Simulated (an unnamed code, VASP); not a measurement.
## Two plane-wave programs on NbSeS

```xyz
3
Lattice="3.2423 0.0000 0.0000 -1.6211 2.8079 0.0000 0.0000 0.0000 32.0000" Properties=species:S:1:pos:R:3 pbc="T T T"
Nb    0.0000    0.0000   16.0720
S     0.0000    1.8719   17.6341
Se    0.0000    1.8719   14.2939
```

Change from the starting cell: biaxial strain -0.040, atoms relaxed.

Alike in both runs: functional PBE; dispersion D3(BJ); k mesh 15 × 15 × 1; occupations gaussian, width 0.1 eV; no spin polarisation.

The unnamed code relaxed the structure, and its values are those at the end. VASP's run is a single point on that final structure, the one shown.

```csv
,VASP,unnamed code
version,VASP 6.6.1,unnamed code
potentials or method,"VASP PAW PBE potentials, release 64 (Nb_sv, S, Se), cutoff 400 eV","scalar-relativistic, plane waves, PAW"
valence electrons in the cell,25,35
```

|  | VASP | unnamed code | unnamed code less VASP |
| --- | --- | --- | --- |
| gap on the k mesh at the Fermi level (eV) | none | none | - |
| rms of the force components (eV/Å) | 0.011 | 0.000 | -0.0106 |

A gap of «none» marks a metal or a gap that the smearing closes. VASP's potentials hold 25 valence electrons a cell and the unnamed code's 35, so a difference there can come from the potentials and not from the codes. The unnamed code's warnings: stress scf threshold loose.
